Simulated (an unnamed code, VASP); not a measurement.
Two plane-wave programs on C

```
C
1.0
     1.22462   -2.29760    0.00000
     1.22462    2.29760    0.00000
     0.00000    0.00000    7.96177
C
4
Direct
  0.08332 0.91668 0.74984
  0.58332 0.41668 0.25016
  0.91668 0.08332 0.25016
  0.41668 0.58332 0.74984
```

Change from the starting cell: volume 11.201 Å^3 an atom, stretch along a over the lengths across it, relative to the relaxed cell 0.9230.

Alike in both runs: task single point; functional PBEsol; k mesh 21 × 21 × 6; occupations gaussian, width 0.15 eV; no spin polarisation.

```csv
,VASP,unnamed code
version,VASP 6.6.1,unnamed code
potentials or method,"VASP PAW PBE potentials, release 64 (C)","scalar-relativistic, plane waves, PAW"
plane-wave cutoff (eV),520,520
valence electrons in the cell,16,16
```

```csv
,VASP,unnamed code,unnamed code less VASP
gap on the k mesh at the Fermi level (eV),0.51,0.50,-0.001
least direct gap on the mesh (eV),0.62,0.62,0.000
pressure (GPa),-20.3,-20.8,-0.49
"traceless stress, the component that is largest in VASP (GPa)",-35.68,-35.84,-0.163
rms of the force components (eV/Å),0.100,0.084,-0.0157
```

VASP's potentials were made for PBE, not for PBEsol, and the unnamed code warns of the same on its side. Atom by atom the forces differ by 0.016 eV/Å (rms over components).

Run times:

|  | VASP | unnamed code |
| --- | --- | --- |
| wall time | not given | 23 s |
| run on | 1 core | 2 threads |
| processor | Intel Xeon 6975P-C (Granite Rapids) | Arm Neoverse N1 |
| launch command | `mpirun -np 1 vasp_std > vasp.out` | `dft run input.yaml --threads 2 --pin off --max-ram 4096MiB --backend cpu --events-out ev --progress --plain --runs-dir out` |

Each time is that of a single run on a host shared with other jobs, which can slow it. A run may also have computed things that aren't shown. The unnamed code was a development build.
